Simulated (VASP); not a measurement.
Set up this calculation in VASP 6.6.1, as the native input.

```
Task                   : single point
Functional             : PBEsol
Potentials or basis    : VASP PAW PBE potentials, release 64 (Cs_sv, Br)
Cutoff                 : 500 eV
k mesh                 : 4 × 4 × 4
Occupations            : gaussian, width 0.1 eV
Spin                   : no spin polarisation
Dipole correction      : no
Further INCAR settings : ALGO = Normal; EDIFF = 1e-06; NBANDS = 15
```

The structure of CsBr lies in POSCAR:

```
CsBr
1.0
    4.6195673147      0.0000000000      0.0000000000
    0.0000000000      4.6195673147      0.0000000000
    0.0000000000      0.0000000000      4.6195673147
Cs Br
1 1
Direct
    0.0000000000      0.0000000000      0.0000000000
    0.5000000000      0.5000000000      0.5000000000
```

This cell differs from its parent crystal: I replaced by Br, lengths x 0.970, strained.

These files were run (other wordings do the same):

INCAR

```
SYSTEM = CsBr
PREC = Accurate
ENCUT = 500
EDIFF = 1E-6
ISMEAR = 0
SIGMA = 0.1
LREAL = .False.
LASPH = .True.
NELM = 120
ALGO = Normal
ISIF = 2
LWAVE = .False.
LCHARG = .False.
GGA = PS
NBANDS = 15
GGA_COMPAT = .False.
```

KPOINTS

```
Automatic mesh
0
Gamma
  4 4 4
  0 0 0
```

Potentials or basis: VASP PAW PBE potentials, release 64 (Cs_sv, Br).

The run is started by

```sh
$ cat potpaw_PBE.64/Cs_sv/POTCAR potpaw_PBE.64/Br/POTCAR > POTCAR
$ mpirun -np 1 vasp_std > vasp.out
```

Results of the run:

The pressure is -2.0 GPa and the band gap on the k mesh is 3.62 eV (least direct gap 3.67 eV).

Caveat: the cell differs from its parent crystal (I replaced by Br, lengths x 0.970, strained); the PAW data sets were made with another functional, which shifts forces and pressure a little; spin-orbit coupling is left out, which moves the levels of the heavy elements.

Run time: 28 s on 1 thread of Intel Xeon 8259CL, on a shared host, peak memory 0.2 GiB.
